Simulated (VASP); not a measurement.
Here is a VASP 6.6.1 calculation.

POSCAR

```
PtSO
1.0
    3.3419085959      0.0000000000      0.0000000000
   -1.6709542979      2.8941777412      0.0000000000
    0.0000000000      0.0000000000     29.5033824832
Pt O S
1 1 1
Direct
    0.3333333333      0.6666666667      0.3043150598
    0.6666666667      0.3333333333      0.3459200131
    0.6666666667      0.3333333333      0.2649142330
```

INCAR.step1

```
SYSTEM = PtSO
PREC = Accurate
ENCUT = 520
ISMEAR = 0
SIGMA = 0.01
LREAL = .False.
LASPH = .True.
NELM = 80
LDIPOL = .True.
IDIPOL = 3
DIPOL = 0.5 0.5 0.305
NBANDS = 18
GGA = PE
ALGO = Normal
EDIFF = 1E-4
LWAVE = .True.
LCHARG = .False.
```

INCAR.step2

```
SYSTEM = PtSO
PREC = Accurate
ENCUT = 520
EDIFF = 1E-6
ISMEAR = 0
SIGMA = 0.01
LREAL = .False.
LASPH = .True.
NELM = 80
ALGO = Normal
ISIF = 2
LWAVE = .False.
LCHARG = .False.
LDIPOL = .True.
IDIPOL = 3
DIPOL = 0.5 0.5 0.305
METAGGA = R2SCAN
LMIXTAU = .True.
NBANDS = 18
ISTART = 1
```

Contents of KPOINTS:

```
Automatic mesh
0
Gamma
  9 9 1
  0 0 0
```

Potentials or basis: VASP PAW PBE potentials, release 64 (Pt, O, S).

Launch:

```console
$ cat potpaw_PBE.64/Pt/POTCAR potpaw_PBE.64/O/POTCAR potpaw_PBE.64/S/POTCAR > POTCAR
$ cp INCAR.step1 INCAR
$ mpirun -np 1 vasp_std > vasp.out
$ cp INCAR.step2 INCAR
$ mpirun -np 1 vasp_std > vasp.out
```

(1) What does it give for the largest force?

(2) What does it give for the band gap on the k mesh?

Results:

(1) 0.041 eV/Å.

(2) 0.68 eV (least direct gap 0.86 eV).

Caveat: the PAW data sets were made with another functional, which shifts forces and pressure a little; spin-orbit coupling is left out, which moves the levels of the heavy elements.

Cost: the r2SCAN single point behind this (3 atoms in its input) took 4.4 min of wall time on one MPI rank of Intel Xeon 6975P-C (Granite Rapids). The host was shared with other jobs.
